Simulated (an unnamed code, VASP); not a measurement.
**C: VASP beside the unnamed code**

The input INCAR:

```
  PREC = Accurate
  ENCUT = 600
  EDIFF = 1E-7
  ISMEAR = 0
  SIGMA = 0.1
  LREAL = F
  LASPH = T
  NELM = 120
  ALGO = Normal
  ISIF = 3
  LWAVE = F
  LCHARG = F
  GGA = CA
  IBRION = 2
  NSW = 100
  EDIFFG = -0.05
  GGA_COMPAT = F
  NELMIN = 4
```

Contents of KPOINTS:

```
regular mesh
0
Gamma
  10 10 10
```

POSCAR

```
C
1.0
    0.0000000000      1.7835000000      1.7835000000
    1.7835000000      0.0000000000      1.7835000000
    1.7835000000      1.7835000000      0.0000000000
C
2
Direct
    0.0000000000      0.0000000000      0.0000000000
    0.2500000000      0.2500000000      0.2500000000
```

Input for the unnamed code:

```yaml
crystal:
  lattice:
    - [0.0, 1.7835, 1.7835]
    - [1.7835, 0.0, 1.7835]
    - [1.7835, 1.7835, 0.0]
  atoms:
    - { symbol: C, position: [0.0, 0.0, 0.0] }
    - { symbol: C, position: [0.25, 0.25, 0.25] }
basis:
  ecutwfc: 420
kpoints:
  mp_grid: { grid: [10, 10, 10] }
hamiltonian:
  xc: lda
  pseudopotentials: { kind: paw, paw: { folder: soft_1 } }
scf:
  occupations: { method: gaussian, width: 0.1 }
output:
  forces: true
  stress: true
  eigenvalues: true
relax:
  adjacent_minimum: "off"
  f_tol: 0.05
  max_steps: 80
  cell: { stress_tol: 0.5 }
```

Alike in both runs: task relaxation of cell and atoms; functional LDA; k mesh 10 × 10 × 10; occupations gaussian, width 0.1 eV; no spin polarisation.

|  | VASP | unnamed code |
| --- | --- | --- |
| version | VASP 6.6.1 | unnamed code |
| potentials or method | VASP PAW LDA potentials, release 64 (C), cutoff 600 eV | scalar-relativistic, plane waves, PAW |
| valence electrons in the cell | 8 | 8 |

The unnamed code gave:

```
gap on the k mesh at the Fermi level, each at its own relaxed structure (eV) : 4.21
relaxed volume (Å³/atom)                                                     : 5.51
relaxed cell length with the largest relative difference (Å)                 : 2.497
```

**Question.** Which values does VASP return?

**Answer.** gap on the k mesh at the Fermi level, each at its own relaxed structure (eV): 4.20; relaxed volume (Å³/atom): 5.52; relaxed cell length with the largest relative difference (Å): 2.499.

LDA's correlation is that of Perdew and Zunger in VASP and of Perdew and Wang (1992) in the unnamed code.

Run times:

|  | VASP | unnamed code |
| --- | --- | --- |
| wall time | not given | 0.89 s |
| run on | 1 core | 4 threads |
| processor | Intel Xeon Platinum 8559C (Emerald Rapids) | Intel Xeon Platinum 8375C (Ice Lake) |
| launch command | `mpirun -np 1 vasp_std > vasp.out` | `dft run input.yaml --threads 4 --pin off --max-ram 10240MiB --backend cpu --events-out ev --progress --plain --runs-dir out` |

Each run was timed once on a shared host, so it is rough. The unnamed code's time covers its whole relaxation, of 4 steps. The unnamed code was a development build.
